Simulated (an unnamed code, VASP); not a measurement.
**Two plane-wave programs on C**

Contents of INCAR:

```
PREC     = Accurate       # precision mode
ENCUT    = 520            # plane-wave cutoff, eV
EDIFF    = 1E-6           # SCF threshold, eV
ISMEAR   = 0              # smearing method
SIGMA    = 0.03           # smearing width, eV
LREAL    = False          # projectors in reciprocal space
LASPH    = True           # aspherical terms in the spheres
NELM     = 60             # most SCF steps
ALGO     = Normal         # electronic algorithm
ISIF     = 2              # what is computed and relaxed
LWAVE    = False          # write WAVECAR
LCHARG   = False          # write CHGCAR
GGA      = PE             # functional
IVDW     = 12             # dispersion correction
NBANDS   = 11             # bands
```

File KPOINTS:

```
regular mesh
0
Gamma
  18 18 18
```

Contents of POSCAR:

```
C
1.0
    0.0000000000      2.0348857241      3.5486443442
    1.2874795239      0.0000000000      3.5486443442
    1.2874795239      2.0348857241      0.0000000000
C
2
Direct
    0.1666966007      0.8333033993      0.1666966007
    0.8333033993      0.1666966007      0.8333033993
```

Input for the unnamed code:

```yaml
crystal:
  lattice:
    - [0.0, 2.0348857241, 3.5486443442]
    - [1.2874795239, 0.0, 3.5486443442]
    - [1.2874795239, 2.0348857241, 0.0]
  atoms:
    - { symbol: C, position: [0.1666966007, 0.8333033993, 0.1666966007] }
    - { symbol: C, position: [0.8333033993, 0.1666966007, 0.8333033993] }
basis:
  ecutwfc: 520.0
kpoints:
  mp_grid: { grid: [18, 18, 18] }
hamiltonian:
  xc: pbe
  pseudopotentials: { kind: paw, paw: { folder: soft_1 } }
  dispersion: d3bj
scf:
  occupations: { method: gaussian, width: 0.03 }
output:
  forces: true
  stress: true
  eigenvalues: true
```

Change from the starting cell: volume 9.297 Å^3 an atom, stretch along b over the lengths across it, relative to the relaxed cell 0.9130.

Alike in both runs: task single point; functional PBE; dispersion D3(BJ); k mesh 18 × 18 × 18; occupations gaussian, width 0.03 eV; no spin polarisation.

|  | VASP | unnamed code |
| --- | --- | --- |
| version | VASP 6.6.1 | unnamed code |
| potentials or method | VASP PAW PBE potentials, release 64 (C) | scalar-relativistic, plane waves, PAW |
| plane-wave cutoff (eV) | 520 | 520 |
| valence electrons in the cell | 8 | 8 |

The unnamed code gave:

* gap on the k mesh at the Fermi level (eV): 0.21
* least direct gap on the mesh (eV): 0.56
* pressure (GPa): 3.8
* traceless stress, the component that is largest in VASP (GPa): 42.53
* rms of the force components (eV/Å): 0.773

Q: Estimate VASP's values.

A: gap on the k mesh at the Fermi level (eV): 0.21; least direct gap on the mesh (eV): 0.56; pressure (GPa): 4.2; traceless stress, the component that is largest in VASP (GPa): 42.88; rms of the force components (eV/Å): 0.782.

Atom by atom the forces differ by 0.008 eV/Å (rms over components).

Run times:

- unnamed code: 4 s of wall time on 1 thread of an AMD EPYC 9R45 (Zen 5), started by `dft run input.yaml --threads 1 --pin off --max-ram 2048MiB --backend cpu --events-out ev --progress --plain --runs-dir out`.

Each run was timed once on a host shared with other jobs, which can slow it. A run may also have computed things that aren't shown. The unnamed code was a development build. These times show the scale of the cost.
